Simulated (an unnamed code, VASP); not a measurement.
# Two plane-wave programs on BeAu

```xyz
8
Lattice="4.6680 0.0000 0.0000 0.0000 4.6680 0.0000 0.0000 0.0000 4.6680" Properties=species:S:1:pos:R:3 pbc="T T T"
Be    3.9398    3.9398    3.9398
Be    3.0622    0.7282    1.6058
Be    1.6058    3.0622    0.7282
Be    0.7282    1.6058    3.0622
Au    0.7002    0.7002    0.7002
Au    1.6338    3.9678    3.0342
Au    3.0342    1.6338    3.9678
Au    3.9678    3.0342    1.6338
```

Alike in both runs: task relaxation of cell and atoms; functional PBEsol; k mesh 8 × 8 × 8; occupations gaussian, width 0.1 eV; no spin polarisation.

|  | VASP | unnamed code |
| --- | --- | --- |
| version | VASP 6.6.1 | unnamed code |
| potentials or method | VASP PAW PBE potentials, release 64 (Be, Au) | scalar-relativistic, plane waves, PAW |
| plane-wave cutoff (eV) | 600 | 420 |
| valence electrons in the cell | 52 | 84 |

```tsv
	VASP	unnamed code	unnamed code less VASP
gap on the k mesh at the Fermi level, each at its own relaxed structure (eV)	none	none	-
relaxed volume (Å³/atom)	12.63	12.64	+0.013
relaxed length of the cell vector where the two differ most in proportion (Å)	4.657	4.659	+0.0016
```

VASP's potentials were made for PBE, not for PBEsol. A gap of «none» marks a metal or a gap that the smearing closes. VASP's potentials hold 52 valence electrons a cell and the unnamed code's 84, so a difference there can come from the potentials and not from the codes.

Neither program's run includes spin-orbit coupling.

Time and hardware:

- unnamed code: 44 s of wall time on 2 threads of an AMD EPYC 7R43 (Zen 3), started by `dft run input.yaml --threads 2 --pin off --max-ram 5120MiB --backend cpu --events-out ev --progress --plain --runs-dir out`.

Each run was timed once on a shared host, so it is rough. The unnamed code's time covers its whole relaxation, of 5 steps. The unnamed code was a development build. These times show the scale of the cost.
